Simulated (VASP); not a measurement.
Input of a VASP 6.6.1 run:

INCAR

```
SYSTEM = Ti11B24
PREC = Accurate
ENCUT = 420
EDIFF = 1E-6
ISMEAR = 1
SIGMA = 0.1
LREAL = Auto
LASPH = .TRUE.
NELM = 120
ALGO = Normal
ISIF = 2
LWAVE = .FALSE.
LCHARG = .TRUE.
GGA = PE
LELF = .TRUE.
LVHAR = .TRUE.
NBANDS = 125
GGA_COMPAT = .FALSE.
```

Contents of KPOINTS:

```
Automatic mesh
0
G
  1 1 1
  0 0 0
```

Contents of POSCAR:

```
Ti11B24
1.0
    6.0635047200      0.0000000600      0.0000000000
   -4.5476286100      7.8767236400      0.0000000000
    0.0000000000      0.0000000000      6.4483601600
Ti B
11 24
Direct
   -0.0094160250     -0.0028109402      0.0006669913
   -0.0108885095     -0.0057692768      0.5025938253
    0.0083002655      0.3340887810     -0.0020082625
    0.0091723743      0.3366254957      0.5040492341
   -0.0011277765      0.6646960385     -0.0027290659
   -0.0015732036      0.6646380195      0.4993596698
    0.4886773230     -0.0062972921     -0.0072796802
    0.4876980970     -0.0069153155      0.5100465728
    0.5104429618      0.3388126957     -0.0052763802
    0.5114360796      0.3393285193      0.5065956179
    0.4972563025      0.6648909127      0.3864531351
    0.1587781029      0.2140528305      0.2533090521
    0.3359282084      0.1175630912      0.2554903819
    0.1625906323      0.2162764708      0.7536536235
    0.3388791567      0.1177610161      0.7529807392
    0.1430135575      0.5368319602      0.2483747744
    0.3213989601      0.4313580285      0.2478949625
    0.1638683764      0.5504980482      0.7545504406
    0.3407544173      0.4534015846      0.7544711957
    0.1686305100      0.8938168091      0.2526716808
    0.3332052605      0.7961630072      0.2489795793
    0.1641269228      0.8876495241      0.7525583062
    0.3310078532      0.7836274652      0.7519350470
    0.6604292771      0.2142732229      0.2557448652
    0.8392748908      0.1189352315      0.2534500182
    0.6613629921      0.2169503512      0.7534738878
    0.8350114633      0.1154247618      0.7539495126
    0.6736150398      0.5434942440      0.2489499594
    0.8285606072      0.4386792159      0.2526456277
    0.6682841244      0.5480570548      0.7524232331
    0.8373402519      0.4462898675      0.7530526955
    0.6768156759      0.9007024092      0.2476390835
    0.8523283517      0.7912666781      0.2481989157
    0.6586847406      0.8800562616      0.7542423003
    0.8382425859      0.7852338399      0.7540228646
```

Potentials or basis: VASP PAW PBE potentials, release 64 (Ti_sv, B).

Launch:

```sh
$ cat potpaw_PBE.64/Ti_sv/POTCAR potpaw_PBE.64/B/POTCAR > POTCAR
$ mpirun -np 1 vasp_gam > vasp.out
```

Task: What does it give for the largest force?

Result: 5.445 eV/Å.

Task: What does it give for the pressure?

Result: 5.3 GPa.

Stress tensor (GPa, compression positive):
```
 8.24 -0.72 -0.17
-0.72  0.52  0.17
-0.17  0.17  7.22
```

Caveat: the k points lie up to 1.06 Å⁻¹ apart, too coarse for converged energies, forces and pressures.

The PBE single point behind this (35 atoms in its input) took 4.1 min of wall time on one MPI rank of Intel Xeon (Emerald Rapids). The host was shared, so the time is rough.
